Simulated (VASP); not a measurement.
# C (Fd-3m) in VASP: a series of runs

C is run at these levels: LDA; tasks: relaxation of cell and atoms, single point.

Everything below comes from runs of VASP 6.6.1. Logs are shortened: lines on timing, memory, paths and dates and some standing lists are left out, and cuts for length are marked.

## 1. The cell of the first run

Symmetry: Fd-3m, No. 227, cubic system. Conventional cell: a = 3.567 Å, b = 3.567 Å, c = 3.567 Å, α = 90.00°, β = 90.00°, γ = 90.00°. Within 2.1 Å of C (site symmetry -43m) lie 4 C at 1.54 Å.

## 2. Relaxation of cell and atoms, LDA, target pressure 4 GPa, at which the enthalpy is minimised

The input, INCAR:

```
SYSTEM = C
  PREC = Accurate
  ENCUT = 600
  EDIFF = 1E-7
  ISMEAR = 0
  SIGMA = 0.1
  LREAL = .False.
  LASPH = .True.
  NELM = 120
  ALGO = Normal
  ISIF = 3
  LWAVE = .False.
  LCHARG = .False.
  IBRION = 2
  NSW = 100
  EDIFFG = -0.05
  PSTRESS = 40.0
  GGA_COMPAT = .False.
  NELMIN = 4
```

The input, KPOINTS:

```
regular mesh
0
Gamma
  10 10 10
  0 0 0
```

The input, POSCAR:

```
C
1.0
    0.0000000000      1.7833700000      1.7833700000
    1.7833700000      0.0000000000      1.7833700000
    1.7833700000      1.7833700000      0.0000000000
C
2
Direct
    0.0000000000      0.0000000000      0.0000000000
    0.2500000000      0.2500000000      0.2500000000
```

Potentials or basis: VASP PAW LDA potentials, release 64 (C).

Started as:

```console
> cat potpaw_LDA.64/C/POTCAR > POTCAR
> mpirun -np 1 vasp_std > vasp.out
```

OUTCAR:

```text
SYSTEM = C
   PREC = Accurate
   ENCUT = 600
   EDIFF = 1E-7
   ISMEAR = 0
   LREAL = .False.
   LASPH = .True.
   NELM = 120
   ISIF = 3
   IBRION = 2
   NSW = 100
   EDIFFG = -0.05
   PSTRESS = 40.0
   NELMIN = 4

 ion  position               nearest neighbor table
   1  0.000  0.000  0.000-   2 1.54   2 1.54   2 1.54   2 1.54
   2  0.250  0.250  0.250-   1 1.54   1 1.54   1 1.54   1 1.54

  LATTYP: Found a face centered cubic cell.
 ALAT       =     3.5667400000

  Lattice vectors:

 A1 = (   0.0000000000,   1.7833700000,   1.7833700000)
 A2 = (   1.7833700000,   0.0000000000,   1.7833700000)
 A3 = (   1.7833700000,   1.7833700000,   0.0000000000)

Analysis of symmetry for initial positions (statically):
=====================================================================
 Subroutine PRICEL returns:
 Original cell was already a primitive cell.

 Routine SETGRP: Setting up the symmetry group for a
 face centered cubic supercell.

 Subroutine GETGRP returns: Found 48 space group operations
 (whereof 24 operations were pure point group operations)
 out of a pool of 48 trial point group operations.

The static configuration has the point symmetry T_d .
 The point group associated with its full space group is O_h .

Analysis of symmetry for dynamics (positions and initial velocities):
=====================================================================
 Subroutine PRICEL returns:
 Original cell was already a primitive cell.

 Routine SETGRP: Setting up the symmetry group for a
 face centered cubic supercell.

 Subroutine GETGRP returns: Found 48 space group operations
 (whereof 24 operations were pure point group operations)
 out of a pool of 48 trial point group operations.

The dynamic configuration has the point symmetry T_d .
 The point group associated with its full space group is O_h .

 Subroutine INISYM returns: Found 48 space group operations
 (whereof 24 operations are pure point group operations),
 and found     1 'primitive' translations

----------------------------------------------------------------------------------------

                                     Primitive cell

  volume of cell :      11.3437

  direct lattice vectors                    reciprocal lattice vectors
     0.000000000  1.783370000  1.783370000    -0.280368067  0.280368067  0.280368067
     1.783370000  0.000000000  1.783370000     0.280368067 -0.280368067  0.280368067
     1.783370000  1.783370000  0.000000000     0.280368067  0.280368067 -0.280368067

  length of vectors
     2.522066041  2.522066041  2.522066041     0.485611737  0.485611737  0.485611737

  position of ions in fractional coordinates (direct lattice)
     0.000000000  0.000000000  0.000000000
     0.250000000  0.250000000  0.250000000

  ion indices of the primitive-cell ions
   primitive index   ion index
                 1           1
                 2           2

----------------------------------------------------------------------------------------

 KPOINTS: regular mesh

Automatic generation of k-mesh.
 Grid dimensions read from file:
 generate k-points for:   10   10   10

 Generating k-lattice:

  Cartesian coordinates                     Fractional coordinates (reciprocal lattice)
    -0.028036807  0.028036807  0.028036807     0.100000000  0.000000000  0.000000000
     0.028036807 -0.028036807  0.028036807     0.000000000  0.100000000  0.000000000
     0.028036807  0.028036807 -0.028036807     0.000000000  0.000000000  0.100000000

  Length of vectors
     0.048561174  0.048561174  0.048561174

  Shift w.r.t. Gamma in fractional coordinates (k-lattice)
     0.000000000  0.000000000  0.000000000

 Subroutine IBZKPT returns following result:
 ===========================================

 Found     47 irreducible k-points:

 Following reciprocal coordinates:
            Coordinates               Weight
  0.000000  0.000000  0.000000      1.000000
  0.100000  0.000000  0.000000      8.000000
  0.200000  0.000000  0.000000      8.000000
  0.300000  0.000000  0.000000      8.000000
  0.400000  0.000000  0.000000      8.000000
  0.500000  0.000000  0.000000      4.000000
[... 16 lines left out ...]
  0.300000  0.300000  0.000000      6.000000
  0.400000  0.300000  0.000000     24.000000
 [... further k-points ...]
   k-points           NKPTS =     47   k-points in BZ     NKDIM =     47   number of bands    NBANDS=      8
   number of dos      NEDOS =    301   number of ions     NIONS =      2
   total plane-waves  NPLWV =   8000
   dimension x,y,z NGX =    20 NGY =   20 NGZ =   20
   dimension x,y,z NGXF=    40 NGYF=   40 NGZF=   40
   ions per type =               2
   NGX,Y,Z   is equivalent  to a cutoff of  13.18, 13.18, 13.18 a.u.
   NGXF,Y,Z  is equivalent  to a cutoff of  26.37, 26.37, 26.37 a.u.
 SYSTEM =  C
   PREC   = accura    normal or accurate (medium, high low for compatibility)
   ISTART =      0    job   : 0-new  1-cont  2-samecut
   ICHARG =      2    charge: 1-file 2-atom 10-const
   ISPIN  =      1    spin polarized calculation?
   LNONCOLLINEAR =      F non collinear calculations
   LSORBIT =      F    spin-orbit coupling
   LASPH  =      T    aspherical Exc in radial PAW
   ENCUT  =  600.0 eV  44.10 Ry    6.64 a.u.   5.04  5.04  5.04*2*pi/ulx,y,z
   NELM   =    120;   NELMIN=  4; NELMDL= -5     # of ELM steps
   EDIFF  = 0.1E-06   stopping-criterion for ELM
   LREAL  =      F    real-space projection
   EDIFFG = -.5E-01   stopping-criterion for IOM
   NSW    =    100    number of steps for IOM
   IBRION =      2    ionic relax: 0-MD 1-quasi-New 2-CG
   NFREE  =      1    steps in history (QN), initial steepest desc. (CG)
   ISIF   =      3    stress and relaxation
   ISYM   =      2    0-nonsym 1-usesym 2-fastsym
   POTIM  = 0.5000    time-step for ionic-motion
   TEBEG  =    0.0;   TEEND  =   0.0 temperature during run
   PSTRESS=   40.0 pullay stress
   NELECT =       8.0000    total number of electrons
   NUPDOWN=      -1.0000    fix difference up-down
   EMIN   =  10.00;   EMAX   =-10.00  energy-range for DOS
   EFERMI =   0.00;   METHOD = LEGACY
   ISMEAR =     0;   SIGMA  =   0.10  broadening in eV -4-tet -1-fermi 0-gaus
   EFERMI_NEDOS =   21; number of points for ismear=-14 and -15
   IALGO  =     38    algorithm
   IMIX   =      4    mixing-type and parameters
     AMIX     =   0.40;   BMIX     =  1.00
     AMIX_MAG =   1.60;   BMIX_MAG =  1.00
  volume/ion in A,a.u.               =       5.67        38.28
  Fermi-wavevector in a.u.,A,eV,Ry     =   1.457203  2.753714 28.891161  2.123440
  Thomas-Fermi vector in A             =   2.574032
   LORBIT       =      0    0 simple, 1 ext, 2 COOP (PROOUT), +10 PAW based schemes
   GGA     = CA    functional components
   LHFCALC =     F    Hartree Fock is set to
   AEXX    =    0.0000 exact exchange contribution
   IVDW    =     0    specifies the selected vdW correction
   LEPSILON=     F    determine dielectric tensor
   LRPA    =     F    only Hartree local field effects (RPA)
 conjugate gradient relaxation of ions
 non-spin polarized calculation
 Gauss-broadening in eV      SIGMA  =   0.10
  energy-cutoff  :      600.00
  volume of cell :       11.34
 maximum number of plane-waves:       388
   NGX =  9   NGY =  9   NGZ =  9

--------------------------------------- Ionic step        1  -------------------------------------------

 number of electron       7.9999999 magnetization

 Free energy of the ion-electron system (eV)
  ---------------------------------------------------
  ext. energy  EPLUGINS =         0.00000000
  ---------------------------------------------------
  free energy    TOTEN  =       -20.24143960 eV

  energy without entropy =      -20.24143960  energy(sigma->0) =      -20.24143960

------------------------ aborting loop because EDIFF is reached ----------------------------------------

  FORCE on cell =-STRESS in cart. coord.  units (eV):
  Direction    XX          YY          ZZ          XY          YZ          ZX
  --------------------------------------------------------------------------------------
  -------------------------------------------------------------------------------------
  Total       -0.8756749     -0.8756749     -0.8756749      0.0000000      0.0000000     -0.0000000
  in kB     -123.6798984   -123.6798984   -123.6798984      0.0000000      0.0000000     -0.0000000
  external PRESSURE =    -163.6798984 kB  Pullay stress =      40.0000000 kB

 VOLUME and BASIS-vectors are now :
 -----------------------------------------------------------------------------
  energy-cutoff  :      600.00
  volume of cell :       11.34
      direct lattice vectors                 reciprocal lattice vectors
     0.000000000  1.783370000  1.783370000    -0.280368067  0.280368067  0.280368067
     1.783370000  0.000000000  1.783370000     0.280368067 -0.280368067  0.280368067
     1.783370000  1.783370000  0.000000000     0.280368067  0.280368067 -0.280368067
[... 46 lines left out ...]
  FREE ENERGIE OF THE ION-ELECTRON SYSTEM (eV)
  ---------------------------------------------------
  free  energy   TOTEN  =       -20.1998584474 eV

  energy  without entropy=      -20.1998584474  energy(sigma->0) =      -20.19985845

  enthalpy is  TOTEN    =       -19.9397439607 eV   P V=        0.2601144868

--------------------------------------- Ionic step        3  -------------------------------------------

 number of electron       7.9999998 magnetization

 Free energy of the ion-electron system (eV)
  ---------------------------------------------------
  ext. energy  EPLUGINS =         0.00000000
  ---------------------------------------------------
  free energy    TOTEN  =       -20.25274160 eV

  energy without entropy =      -20.25274160  energy(sigma->0) =      -20.25274160

 E-fermi :  10.6569     XC(G=0): -13.6744

 val. band max:       10.2553194501   @ k =   0.0000   0.0000   0.0000
 cond. band min:      14.4743720552   @ k =   0.4000   0.4000   0.0000
 fundamental gap:      4.2190526051
 Fermi energy:        10.6568781725

 k-point     1 :       0.0000    0.0000    0.0000
  band No.  band energies     occupation
      1     -11.5478      2.00000
      2      10.2553      2.00000
      3      10.2553      2.00000
      4      10.2553      2.00000
      5      15.8997      0.00000
      6      15.8997      0.00000
      7      15.8997      0.00000
      8      24.6421      0.00000

 k-point     2 :       0.1000    0.0000    0.0000
  band No.  band energies     occupation
      1     -11.2648      2.00000
      2       8.5500      2.00000
      3       9.7920      2.00000
      4       9.7920      2.00000
      5      16.5060      0.00000
      6      16.5060      0.00000
      7      16.9085      0.00000
      8      24.7890      0.00000
[... 221 lines left out ...]
 k-point    23 :       0.3000    0.3000    0.0000
  band No.  band energies     occupation
      1      -8.1971      2.00000
      2       4.2302      2.00000
      3       5.1998      2.00000
      4       5.1998      2.00000
      5      14.5537      0.00000
      6      19.0121      0.00000
      7      23.6144      0.00000
      8      23.6144      0.00000

 k-point    24 :       0.4000    0.3000    0.0000
  band No.  band energies     occupation
      1      -6.8434      2.00000
      2       2.2037      2.00000
      3       4.0804      2.00000
      4       4.7154      2.00000
      5      15.1137      0.00000
      6      18.3280      0.00000
      7      24.6212      0.00000
      8      24.7353      0.00000

 [... further k-points ...]
[... 5 lines left out ...]
  --------------------------------------------------------------------------------------
  -------------------------------------------------------------------------------------
  Total        0.2591994      0.2591994      0.2591994     -0.0000000     -0.0000000      0.0000000
  in kB       37.9507000     37.9507000     37.9507000     -0.0000000     -0.0000000      0.0000000
  external PRESSURE =      -2.0493000 kB  Pullay stress =      40.0000000 kB

 VOLUME and BASIS-vectors are now :
 -----------------------------------------------------------------------------
  energy-cutoff  :      600.00
  volume of cell :       10.94
      direct lattice vectors                 reciprocal lattice vectors
    -0.000000000  1.762104257  1.762104257    -0.283751655  0.283751655  0.283751655
     1.762104257  0.000000000  1.762104257     0.283751655 -0.283751655  0.283751655
     1.762104257  1.762104257 -0.000000000     0.283751655  0.283751655 -0.283751655

 POSITION                                       TOTAL-FORCE (eV/Angst)
 -----------------------------------------------------------------------------------
      0.00000      0.00000      0.00000         0.000000     -0.000000      0.000000
      0.88105      0.88105      0.88105        -0.000000      0.000000     -0.000000
 -----------------------------------------------------------------------------------
    total drift:                                0.000000      0.000000      0.000000

  FREE ENERGIE OF THE ION-ELECTRON SYSTEM (eV)
  ---------------------------------------------------
  free  energy   TOTEN  =       -20.2527416007 eV

  energy  without entropy=      -20.2527416007  energy(sigma->0) =      -20.25274160

  enthalpy is  TOTEN    =       -19.9795456827 eV   P V=        0.2731959180

 reached required accuracy - stopping structural energy minimisation
```

It took 8.2 s on 1 thread of Intel Xeon (Emerald Rapids), shared host; peak memory 0.11 GiB.

Results:

```yaml
Free_energy: -20.2527 eV
Relaxed_volume: 5.47 Å³/atom
Relaxed_cell: a = 2.492 Å, b = 2.492 Å, c = 2.492 Å, α = 60.00°, β = 60.00°, γ = 60.00°
Space_group_after_relaxing_to_0.1_Å: Fd-3m (No. 227)
Energy_change_on_relaxing_the_run_minimises_the_enthalpy: -5.7 meV/atom
Ionic_steps: 3
Pressure_after_relaxing: 3.8 GPa
Band_gap_on_the_k_mesh: 4.22 eV (least direct gap 5.64 eV)
```

Step by step:
| step | energy change (eV) | largest force (eV/Å) | pressure (GPa) | volume (Å³) |
| --- | --- | --- | --- | --- |
| 1 | 0.0000 | 0.0000 | -12.37 | 11.34 |
| 2 | 0.0416 | 0.0000 | 29.50 | 10.42 |
| 3 | -0.0113 | 0.0000 | 3.80 | 10.94 |

Final structure:
```yaml
crystal:
  lattice:
    - [0.00000, 1.76210, 1.76210]
    - [1.76210, 0.00000, 1.76210]
    - [1.76210, 1.76210, 0.00000]
  atoms:
    - { symbol: C, position: [0.00000, 0.00000, 0.00000] }
    - { symbol: C, position: [0.25000, 0.25000, 0.25000] }
```

Levels at points of the mesh, in eV from the valence-band top:
```
           k point  band 1  band 2  band 3  band 4  band 5  band 6  band 7  band 8
(0.00, 0.00, 0.00)  -21.80    0.00    0.00    0.00    5.64    5.64    5.64   14.39
(0.50, 0.00, 0.00)  -15.75  -13.76   -2.88   -2.88    8.54    8.54    9.51   15.73
(0.50, 0.50, 0.00)  -12.87  -12.87   -6.51   -6.51    4.79    4.79   17.17   17.17
```

Caveat: the cell is relaxed towards a set pressure, so the run minimises the enthalpy, not the energy.

## 3. Relaxation of cell and atoms, LDA, target pressure 6 GPa, at which the enthalpy is minimised

This run uses another cell than the first one, of 5.46 Å³/atom.

The input, INCAR:

```
SYSTEM = C
  PREC = Accurate
  ENCUT = 600
  EDIFF = 1E-7
  ISMEAR = 0
  SIGMA = 0.02
  LREAL = .False.
  LASPH = .True.
  NELM = 120
  ALGO = Normal
  ISIF = 3
  LWAVE = .False.
  LCHARG = .False.
  GGA = CA
  IBRION = 2
  NSW = 70
  EDIFFG = -0.004
  PSTRESS = 60.0
  GGA_COMPAT = .False.
  NELMIN = 4
```

The input, KPOINTS:

```
Automatic mesh
0
Gamma
  18 18 18
  0 0 0
```

The input, POSCAR:

```
C
1.0
    0.0000000000      1.7609152173      1.7609152173
    1.7609152173      0.0000000000      1.7609152173
    1.7609152173      1.7609152173      0.0000000000
C
2
Direct
    0.0000000000      0.0000000000      0.0000000000
    0.2500000000      0.2500000000      0.2500000000
```

Potentials or basis: VASP PAW LDA potentials, release 64 (C).

Started as:

```console
> cat potpaw_LDA.64/C/POTCAR > POTCAR
> mpirun -np 1 vasp_std > vasp.out
```

Run time: 26 s. Hardware: 1 thread of Intel Xeon 8481C, shared host; peak memory 0.12 GiB.

Results (log left out):

```
Free energy                                                : -20.2491 eV
Relaxed volume                                             : 5.45 Å³/atom
Relaxed cell                                               : a = 2.488 Å, b = 2.488 Å, c = 2.488 Å, α = 60.00°, β = 60.00°, γ = 60.00°
Space group after relaxing (to 0.1 Å)                      : Fd-3m (No. 227)
Energy change on relaxing (the run minimises the enthalpy) : +0.4 meV/atom
Ionic steps                                                : 3
Pressure after relaxing                                    : 6.0 GPa
Band gap on the k mesh                                     : 4.21 eV (least direct gap 5.66 eV)
```

Step by step:
```
step  energy change (eV)  largest force (eV/Å)  pressure (GPa)  volume (Å³)
   1              0.0000                0.0000            4.86        10.92
   2              0.0024                0.0000            7.60        10.86
   3              0.0009                0.0000            6.00        10.90
```

Final structure:
```
C
1.0
     0.00000    1.75954    1.75954
     1.75954    0.00000    1.75954
     1.75954    1.75954    0.00000
C
2
Direct
  0.00000 0.00000 0.00000
  0.25000 0.25000 0.25000
```

Levels at points of the mesh, in eV from the valence-band top:
| k point | band 1 | band 2 | band 3 | band 4 | band 5 | band 6 | band 7 | band 8 |
| --- | --- | --- | --- | --- | --- | --- | --- | --- |
| (0.00, 0.00, 0.00) | -21.86 | 0.00 | 0.00 | 0.00 | 5.66 | 5.66 | 5.66 | 14.49 |
| (0.50, 0.00, 0.00) | -15.79 | -13.81 | -2.89 | -2.89 | 8.55 | 8.55 | 9.57 | 15.77 |
| (0.50, 0.50, 0.00) | -12.90 | -12.90 | -6.54 | -6.54 | 4.80 | 4.80 | 17.24 | 17.24 |

Caveat: the cell is relaxed towards a set pressure, so the run minimises the enthalpy, not the energy. A k mesh can miss the band edges.

[end of part 1 of 2]
